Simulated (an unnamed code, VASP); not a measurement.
**Pd: VASP beside the unnamed code**

```
Pd
1.0
     2.79384    0.00000    0.00000
    -1.39692    2.41954    0.00000
     0.00000    0.00000    4.70890
Pd
2
Direct
  0.33333 0.66667 0.25000
  0.66667 0.33333 0.75000
```

Alike in both runs: task single point; functional LDA; k mesh 15 × 15 × 8; occupations fermi-dirac, width 0.05 eV; collinear spin.

|  | VASP | unnamed code |
| --- | --- | --- |
| version | VASP 6.6.1 | unnamed code |
| potentials or method | VASP PAW LDA potentials, release 64 (Pd), cutoff 520 eV | plane waves (420 eV) with PAW, scalar-relativistic |
| valence electrons in the cell | 20 | 36 |

```csv
,VASP,unnamed code,unnamed code less VASP
pressure (GPa),-18.4,-18.6,-0.20
"traceless stress, the component that is largest in VASP (GPa)",0.00,0.10,+0.104
net moment per atom (μB),0.00,0.00,0.000
```

LDA's correlation is that of Perdew and Zunger in VASP and of Perdew and Wang (1992) in the unnamed code. VASP's potentials hold 20 valence electrons a cell and the unnamed code's 36, so a difference there can come from the potentials and not from the codes. The unnamed code's warnings: seeded moment not kept.
